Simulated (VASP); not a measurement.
# Al15GaAs15P (P1) in VASP: a series of runs

Al15GaAs15P is run at these levels: HSE06, PBEsol; tasks: single point.

Everything below comes from runs of VASP 6.6.1. Logs are shortened: lines on timing, memory, paths and dates and some standing lists are left out, and cuts for length are marked.

### 1 The cell of the first run

The typed cell holds 64 atoms: a = 11.321 Å, b = 11.321 Å, c = 11.321 Å, α = 90.00°, β = 90.00°, γ = 90.00°.

### 2 Single point, HSE06

POSCAR reads:

```
Al15GaAs15P
1.0
   11.3211940000      0.0000000000      0.0000000000
    0.0000000000     11.3211940000      0.0000000000
    0.0000000000      0.0000000000     11.3211940000
Al Ga As P
30 2 30 2
Direct
    0.0002200000      0.0005640000      0.9997410000
    0.9994980000      0.9993890000      0.5001460000
    0.9998960000      0.4998320000      0.9992780000
    0.9969770000      0.4963700000      0.5035080000
    0.5002830000      0.9992700000      0.9997070000
    0.5008680000      0.0002730000      0.5005630000
    0.5032310000      0.5029170000      0.5033650000
    0.2499010000      0.2499710000      0.9993350000
    0.2500870000      0.2500720000      0.5003930000
    0.2504500000      0.7494300000      0.9999100000
    0.2496950000      0.7491200000      0.5002950000
    0.7498800000      0.2500880000      0.9995910000
    0.7532950000      0.2532930000      0.5035770000
    0.7504560000      0.7494260000      0.9993870000
    0.7468830000      0.7459900000      0.5035900000
    0.2504020000      0.9999050000      0.2503210000
    0.2501990000      0.9993470000      0.7499490000
    0.2504560000      0.4995980000      0.2510350000
    0.7501510000      0.9996080000      0.2514530000
    0.7503290000      0.9995800000      0.7501070000
    0.7505160000      0.4994990000      0.2506930000
    0.7498710000      0.4994650000      0.7442740000
    0.0002910000      0.2497680000      0.2503420000
    0.9963840000      0.2533740000      0.7465360000
    0.9996370000      0.7492130000      0.2511580000
    0.0001380000      0.7494090000      0.7502810000
    0.5007390000      0.2503800000      0.2509650000
    0.4996880000      0.2501270000      0.7503860000
    0.5000790000      0.7498960000      0.2503600000
    0.5039780000      0.7458190000      0.7467860000
    0.5011340000      0.5003110000      0.9998620000
    0.2505190000      0.4999350000      0.7507450000
    0.1255010000      0.1251350000      0.1253200000
    0.1240300000      0.1255370000      0.6254430000
    0.1250830000      0.6244780000      0.1254130000
    0.1243170000      0.6235220000      0.6251670000
    0.6253930000      0.1246680000      0.1254910000
    0.6262890000      0.1262450000      0.6255400000
    0.6258340000      0.6251050000      0.1257010000
    0.3755830000      0.3749390000      0.1247850000
    0.3757250000      0.3759380000      0.6250830000
    0.3753210000      0.8747210000      0.1251550000
    0.3763960000      0.8735300000      0.6252550000
    0.8752550000      0.3747420000      0.1249720000
    0.8752850000      0.8749560000      0.1253940000
    0.8742630000      0.8735090000      0.6249850000
    0.3754460000      0.1250960000      0.3755970000
    0.3752170000      0.1246140000      0.8750500000
    0.3762980000      0.6246830000      0.3763070000
    0.3764280000      0.6250500000      0.8743220000
    0.8749080000      0.1260770000      0.3764200000
    0.8753260000      0.1259960000      0.8740830000
    0.8746000000      0.6240400000      0.3775680000
    0.8739780000      0.6235050000      0.8732310000
    0.1242220000      0.3750230000      0.3763480000
    0.1241080000      0.3744570000      0.8737800000
    0.1251570000      0.8747650000      0.3753400000
    0.1251600000      0.8746600000      0.8753070000
    0.6260400000      0.3756950000      0.3773800000
    0.6259630000      0.3758290000      0.8734700000
    0.6255920000      0.8736170000      0.3766890000
    0.6250830000      0.8736750000      0.8741540000
    0.6262340000      0.6233170000      0.6255690000
    0.8739290000      0.3760000000      0.6255600000
```

INCAR.step1 reads:

```
SYSTEM = Al15GaAs15P
PREC     = Accurate       ! precision mode
ENCUT    = 520            ! plane-wave cutoff, eV
EDIFF    = 1E-5           ! SCF threshold, eV
ISMEAR   = -1             ! smearing method
SIGMA    = 0.05           ! smearing width, eV
LREAL    = Auto         
LASPH    = .TRUE.         ! aspherical terms in the spheres
NELM     = 100            ! most SCF steps
ALGO     = Normal         ! electronic algorithm
ISIF     = 2              ! what is computed and relaxed
LWAVE    = .TRUE.         ! write WAVECAR
LCHARG   = .FALSE.        ! write CHGCAR
NBANDS   = 176            ! bands
GGA      = PE             ! functional
LUSENCCL = .FALSE.
```

INCAR.step2 reads:

```
SYSTEM = Al15GaAs15P
PREC     = Accurate       ! precision mode
ENCUT    = 520            ! plane-wave cutoff, eV
EDIFF    = 1E-7           ! SCF threshold, eV
ISMEAR   = -1             ! smearing method
SIGMA    = 0.05           ! smearing width, eV
LREAL    = Auto         
LASPH    = .TRUE.         ! aspherical terms in the spheres
NELM     = 100            ! most SCF steps
ALGO     = Normal         ! electronic algorithm
ISIF     = 2              ! what is computed and relaxed
LWAVE    = .FALSE.        ! write WAVECAR
LCHARG   = .FALSE.        ! write CHGCAR
GGA      = PE             ! functional
LHFCALC  = .TRUE.         ! exact exchange
HFSCREEN = 0.2079         ! screening, 1/A
PRECFOCK = Fast         
NBANDS   = 176            ! bands
ISTART   = 1            
LUSENCCL = .FALSE.
```

KPOINTS reads:

```
regular mesh
0
G
  1 1 1
  0 0 0
```

Potentials or basis: VASP PAW PBE potentials, release 64 (Al, Ga_d, As, P).

Launch:

```sh
$ cat potpaw_PBE.64/Al/POTCAR potpaw_PBE.64/Ga_d/POTCAR potpaw_PBE.64/As/POTCAR potpaw_PBE.64/P/POTCAR > POTCAR
$ cp INCAR.step1 INCAR
$ mpirun -np 1 vasp_gam > vasp.out
$ cp INCAR.step2 INCAR
$ mpirun -np 1 vasp_gam > vasp.out
```

OUTCAR:

```text
SYSTEM = Al15GaAs15P
   PREC = Accurate
   ENCUT = 520
   EDIFF = 1E-7
   ISMEAR = -1
   LREAL = Auto
   LASPH = .TRUE.
   NELM = 100
   ISIF = 2
   GGA = PE
   LHFCALC = .TRUE.
   HFSCREEN = 0.2079
   PRECFOCK = Fast
   ISTART = 1

 ion  position               nearest neighbor table
   1  0.000  0.001  1.000-  58 2.45  33 2.45  52 2.46  45 2.46
   2  0.999  0.999  0.500-  51 2.45  57 2.45  46 2.46  34 2.46
   3  1.000  0.500  0.999-  56 2.45  44 2.45  54 2.46  35 2.46
   4  0.997  0.496  0.504-  64 2.39  55 2.46  53 2.46  36 2.46
   5  0.500  0.999  1.000-  42 2.45  48 2.45  62 2.46  37 2.46
   6  0.501  0.000  0.501-  47 2.45  61 2.45  43 2.46  38 2.46
[... 56 lines left out ...]
  63  0.626  0.623  0.626-  15 2.39   7 2.39  30 2.39  22 2.39
  64  0.874  0.376  0.626-  13 2.39   4 2.39  24 2.39  22 2.39

  LATTYP: Found a simple cubic cell.
 ALAT       =    11.3211940000

  Lattice vectors:

 A1 = (  11.3211940000,   0.0000000000,   0.0000000000)
 A2 = (   0.0000000000,  11.3211940000,   0.0000000000)
 A3 = (   0.0000000000,   0.0000000000,  11.3211940000)

Analysis of symmetry for initial positions (statically):
=====================================================================
 Subroutine PRICEL returns:
 Original cell was already a primitive cell.

 Routine SETGRP: Setting up the symmetry group for a
 simple cubic supercell.

 Subroutine GETGRP returns: Found  1 space group operations
 (whereof  1 operations were pure point group operations)
 out of a pool of 48 trial point group operations.

The static configuration has the point symmetry C_1 .

Analysis of symmetry for dynamics (positions and initial velocities):
=====================================================================
 Subroutine PRICEL returns:
 Original cell was already a primitive cell.

 Routine SETGRP: Setting up the symmetry group for a
 simple cubic supercell.

 Subroutine GETGRP returns: Found  1 space group operations
 (whereof  1 operations were pure point group operations)
 out of a pool of 48 trial point group operations.

The dynamic configuration has the point symmetry C_1 .

 Subroutine INISYM returns: Found  1 space group operations
 (whereof  1 operations are pure point group operations),
 and found     1 'primitive' translations

----------------------------------------------------------------------------------------

                                     Primitive cell

  volume of cell :    1451.0310

  direct lattice vectors                    reciprocal lattice vectors
    11.321194000  0.000000000  0.000000000     0.088329906  0.000000000  0.000000000
     0.000000000 11.321194000  0.000000000     0.000000000  0.088329906  0.000000000
     0.000000000  0.000000000 11.321194000     0.000000000  0.000000000  0.088329906

  length of vectors
    11.321194000 11.321194000 11.321194000     0.088329906  0.088329906  0.088329906

  position of ions in fractional coordinates (direct lattice)
     0.000220000  0.000564000  0.999741000
     0.999498000  0.999389000  0.500146000
     0.999896000  0.499832000  0.999278000
     0.996977000  0.496370000  0.503508000
     0.500283000  0.999270000  0.999707000
     0.500868000  0.000273000  0.500563000
[... 56 lines left out ...]
     0.626234000  0.623317000  0.625569000
     0.873929000  0.376000000  0.625560000

  ion indices of the primitive-cell ions
   primitive index   ion index
                 1           1
                 2           2
                 3           3
                 4           4
                 5           5
                 6           6
[... 56 lines left out ...]
                63          63
                64          64

----------------------------------------------------------------------------------------

 KPOINTS: regular mesh

Automatic generation of k-mesh.
 Grid dimensions read from file:
 generate k-points for:    1    1    1

 Generating k-lattice:

  Cartesian coordinates                     Fractional coordinates (reciprocal lattice)
[... 43 lines left out ...]
   IALGO  =     38    algorithm
   IMIX   =      1    mixing-type and parameters
     AMIX     =   0.40;   BMIX     =  1.00
     AMIX_MAG =   1.60;   BMIX_MAG =  1.00
  volume/ion in A,a.u.               =      22.67       153.00
  Fermi-wavevector in a.u.,A,eV,Ry     =   0.941497  1.779171 12.060431  0.886417
  Thomas-Fermi vector in A             =   2.069014
   LORBIT       =      0    0 simple, 1 ext, 2 COOP (PROOUT), +10 PAW based schemes
   GGA     = PE    functional components
   LHFCALC =     T    Hartree Fock is set to
   PRECFOCK=fast      Normal, Fast or Accurate (Low or Medium for compatibility)
   ENCUT4O =  -1.0   cutoff for four orbital integrals eV
   NKREDX  =     1    reduce k-point grid by
   NKREDY  =     1    reduce k-point grid by
   NKREDZ  =     1    reduce k-point grid by
   AEXX    =    0.2500 exact exchange contribution
   HFSCREEN=    0.2079 screening length (either q_TF or 0.3 A-1)
   HFSCREENC=   0.2079 screening length for correlation (either q_TF or 0.3 A-1)
   ENCUTFOCK=  -1.0 apply spherical cutoff to Coloumb kernel
   IVDW    =     0    specifies the selected vdW correction
   LEPSILON=     F    determine dielectric tensor
   LRPA    =     F    only Hartree local field effects (RPA)
 non-spin polarized calculation
  energy-cutoff  :      520.00
  volume of cell :     1451.03
 maximum number of plane-waves:     19564
  NGX = 48; NGY = 48; NGZ = 48

 number of electron     276.0000052 magnetization

 Free energy of the ion-electron system (eV)
  ---------------------------------------------------
  ext. energy  EPLUGINS =         0.00000000
  ---------------------------------------------------
  free energy    TOTEN  =      -347.49783962 eV

  energy without entropy =     -347.49783961  energy(sigma->0) =     -347.49783961

 E-fermi :   4.4866     XC(G=0):  -7.5513

 val. band max:        3.4417621985   @ k =   0.0000   0.0000   0.0000
 cond. band min:       5.5116188569   @ k =   0.0000   0.0000   0.0000
 fundamental gap:      2.0698566585
 Fermi energy:         4.4866271000

 k-point     1 :       0.0000    0.0000    0.0000
  band No.  band energies     occupation
      1     -13.5167      2.00000
      2     -13.5045      2.00000
      3     -13.5032      2.00000
      4     -13.4877      2.00000
      5     -13.4871      2.00000
      6     -13.4741      2.00000
[... 142 lines left out ...]
    149       6.4704      0.00000
    150       6.6995      0.00000
 [bands above 150 left out]

------------------------ aborting loop because EDIFF is reached ----------------------------------------

  FORCE on cell =-STRESS in cart. coord.  units (eV):
  Direction    XX          YY          ZZ          XY          YZ          ZX
  --------------------------------------------------------------------------------------
  -------------------------------------------------------------------------------------
  Total        3.3342708      3.3455777      3.3409392     -0.2103181     -0.1615685     -0.1802239
  in kB        3.6815843      3.6940690      3.6889473     -0.2322259     -0.1783982     -0.1989969
  external PRESSURE =       3.6882002 kB  Pullay stress =       0.0000000 kB

 VOLUME and BASIS-vectors are now :
 -----------------------------------------------------------------------------
  energy-cutoff  :      520.00
  volume of cell :     1451.03
      direct lattice vectors                 reciprocal lattice vectors
    11.321194000  0.000000000  0.000000000     0.088329906  0.000000000  0.000000000
     0.000000000 11.321194000  0.000000000     0.000000000  0.088329906  0.000000000
     0.000000000  0.000000000 11.321194000     0.000000000  0.000000000  0.088329906

 POSITION                                       TOTAL-FORCE (eV/Angst)
 -----------------------------------------------------------------------------------
      0.00249      0.00639     11.31826         0.009893      0.002059      0.015073
     11.31551     11.31428      5.66225         0.006284      0.006919      0.007260
     11.32002      5.65870     11.31302        -0.001399     -0.010083      0.005565
     11.28697      5.61950      5.70031         0.012090      0.027669     -0.005317
      5.66380     11.31293     11.31788         0.013975      0.002352      0.009109
      5.67042      0.00309      5.66697         0.015376     -0.001605      0.002398
[... 56 lines left out ...]
      7.08972      7.05669      7.08219        -0.005586     -0.001965     -0.029155
      9.89392      4.25677      7.08209         0.006508     -0.013082     -0.028340
 -----------------------------------------------------------------------------------
    total drift:                               -0.046126      0.025767     -0.037232

  FREE ENERGIE OF THE ION-ELECTRON SYSTEM (eV)
  ---------------------------------------------------
  free  energy   TOTEN  =      -347.4978396175 eV

  energy  without entropy=     -347.4978396073  energy(sigma->0) =     -347.49783961
```

It took 6.4 min on 1 × NVIDIA H100 80GB with 1 thread of Intel Xeon 8481C, shared host; peak memory 1.7 GiB.

What came out:

```
Free energy            : -347.4978 eV
Pressure               : 0.4 GPa
Largest force          : 0.072 eV/Å
Band gap on the k mesh : 2.07 eV
```

Forces in eV/Å, atoms in the order of the input:
```
Al   0.010  0.002  0.015
Al   0.006  0.007  0.007
Al  -0.001 -0.010  0.006
Al   0.012  0.028 -0.005
Al   0.014  0.002  0.009
Al   0.015 -0.002  0.002
Al  -0.003 -0.019 -0.002
Al   0.006  0.004  0.003
Al   0.008  0.014  0.008
Al   0.012  0.011  0.015
Al   0.023  0.003  0.004
Al   0.010  0.014  0.011
Al  -0.020 -0.017 -0.019
Al   0.006  0.003  0.017
Al   0.031  0.027 -0.005
Al   0.007 -0.004  0.008
Al   0.008  0.009  0.013
Al   0.011  0.008  0.011
Al   0.016  0.011  0.010
Al   0.002  0.008  0.014
Al   0.008  0.010  0.017
Al   0.011  0.017  0.049
Al  -0.005  0.010  0.010
Al   0.026 -0.011  0.036
Al   0.012  0.008  0.007
Al  -0.002 -0.006  0.006
Al   0.016  0.010  0.013
Al   0.019  0.017  0.001
Al   0.018  0.005  0.019
Al  -0.009  0.034  0.031
Ga  -0.004 -0.006 -0.004
Ga  -0.016 -0.009 -0.015
As  -0.018 -0.009 -0.017
As  -0.005 -0.005 -0.014
As  -0.002  0.006 -0.010
As  -0.027  0.035 -0.003
As  -0.017 -0.006 -0.015
As  -0.009 -0.017 -0.012
As   0.018  0.019  0.006
As  -0.046 -0.028  0.048
As   0.050 -0.035 -0.030
As  -0.020 -0.001 -0.008
As  -0.014 -0.004 -0.008
As  -0.008 -0.003  0.001
As  -0.014 -0.013 -0.025
As  -0.013 -0.010  0.007
As  -0.007 -0.006 -0.013
As  -0.020 -0.001 -0.008
As  -0.019 -0.002 -0.010
As   0.007  0.047  0.003
As   0.003 -0.013 -0.006
As  -0.013 -0.005 -0.010
As  -0.025 -0.028 -0.011
As   0.009  0.007 -0.019
As  -0.004 -0.022 -0.013
As  -0.030 -0.007  0.033
As  -0.011 -0.004 -0.012
As  -0.011 -0.002 -0.024
As  -0.005 -0.002 -0.001
As   0.025 -0.042 -0.030
As  -0.029 -0.001 -0.011
As   0.007 -0.011 -0.020
P   -0.006 -0.002 -0.029
P    0.007 -0.013 -0.028
```

Levels at points of the mesh, in eV from the valence-band top:
```
           k point  band 135  band 136  band 137  band 138  band 139  band 140  band 141  band 142
(0.00, 0.00, 0.00)     -0.88     -0.01      0.00      0.00      2.07      2.10      2.13      2.68
```

Caveat: the k points lie up to 0.55 Å⁻¹ apart; the PAW data sets were made with another functional, which shifts forces and pressure a little.

### 3 Single point, PBEsol

INCAR reads:

```
PREC = Accurate
ENCUT = 520
EDIFF = 1E-6
ISMEAR = -1
SIGMA = 0.05
LREAL = Auto
LASPH = True
NELM = 60
ALGO = Normal
ISIF = 2
LWAVE = False
LCHARG = True
GGA = PS
LELF = True
LVHAR = True
NBANDS = 176
ISYM = 0
```

KPOINTS reads:

```
Automatic mesh
0
Gamma
  1 1 1
  0.25 0.25 0.25
```

POSCAR, as its differences from that of step 2:

```diff
@@ -2,5 +2,5 @@
 1.0
-   11.3211940000      0.0000000000      0.0000000000
-    0.0000000000     11.3211940000      0.0000000000
-    0.0000000000      0.0000000000     11.3211940000
+   11.3211943428      0.0000000000      0.0000000000
+    0.0000000000     11.3211943428      0.0000000000
+    0.0000000000      0.0000000000     11.3211943428
 Al Ga As P
```

Potentials or basis: VASP PAW PBE potentials, release 64 (Al, Ga_d, As, P).

Launch:

```sh
$ cat potpaw_PBE.64/Al/POTCAR potpaw_PBE.64/Ga_d/POTCAR potpaw_PBE.64/As/POTCAR potpaw_PBE.64/P/POTCAR > POTCAR
$ mpirun -np 1 vasp_std > vasp.out
```

Run time: 35 min. Hardware: 1 thread of Intel Xeon 8481C, shared host; peak memory 1.5 GiB.

Results (log left out):

| Quantity | Value |
| --- | --- |
| Free energy | -321.8811 eV |
| Pressure | 0.3 GPa |
| Largest force | 0.034 eV/Å |
| Band gap on the k mesh | 1.90 eV |

Forces on the atoms (eV/Å):
```
Al   0.008  0.006  0.012
Al   0.004  0.002  0.008
Al   0.001 -0.004  0.001
Al  -0.011 -0.005  0.023
Al   0.016  0.001  0.007
Al   0.017  0.003  0.005
Al   0.020  0.011  0.025
Al   0.008  0.010 -0.004
Al   0.008  0.015  0.011
Al   0.012  0.003  0.014
Al   0.019 -0.001  0.008
Al   0.003  0.016  0.012
Al   0.008  0.009  0.007
Al   0.008  0.000  0.013
Al   0.001 -0.001  0.022
Al   0.008 -0.004  0.008
Al   0.008  0.006  0.007
Al   0.014  0.008  0.013
Al   0.016  0.010  0.015
Al   0.003  0.006  0.014
Al   0.007  0.006  0.012
Al   0.008  0.018 -0.004
Al  -0.004  0.007  0.008
Al  -0.002  0.020  0.001
Al   0.008  0.003  0.009
Al   0.004 -0.007  0.011
Al   0.021  0.016  0.014
Al   0.009  0.019  0.007
Al   0.013  0.005  0.013
Al   0.021  0.001 -0.001
Ga  -0.007 -0.004 -0.007
Ga  -0.010 -0.007 -0.007
As  -0.018 -0.012 -0.015
As  -0.004 -0.007 -0.003
As  -0.002  0.005 -0.009
As   0.007 -0.002  0.021
As  -0.016 -0.007 -0.015
As  -0.007 -0.018 -0.020
As  -0.014 -0.015 -0.022
As  -0.011  0.006  0.009
As   0.013  0.001 -0.004
As  -0.019  0.002 -0.008
As  -0.015 -0.002  0.000
As  -0.007 -0.002  0.001
As  -0.014 -0.010 -0.024
As  -0.011 -0.007 -0.004
As  -0.008 -0.009 -0.013
As  -0.019 -0.003 -0.007
As  -0.017 -0.010 -0.010
As   0.004 -0.017  0.003
As  -0.005 -0.012 -0.008
As  -0.004 -0.007 -0.009
As  -0.015 -0.014 -0.011
As   0.001 -0.002 -0.018
As  -0.004 -0.011 -0.014
As   0.005  0.018 -0.002
As  -0.010  0.001 -0.013
As  -0.012  0.001 -0.023
As  -0.014 -0.011 -0.001
As  -0.004 -0.002  0.008
As  -0.018 -0.001 -0.012
As  -0.004 -0.006 -0.016
P   -0.004 -0.003 -0.021
P    0.006 -0.011 -0.019
```

Levels at points of the mesh, in eV from the valence-band top:
```
           k point  band 136  band 137  band 138  band 139  band 140  band 141
(0.25, 0.25, 0.25)     -0.32     -0.01      0.00      1.90      1.92      1.95
```

Caveat: the PAW data sets were made with another functional, which shifts forces and pressure a little; a shifted mesh leaves out Γ, where band edges can lie. A k mesh can miss the band edges.
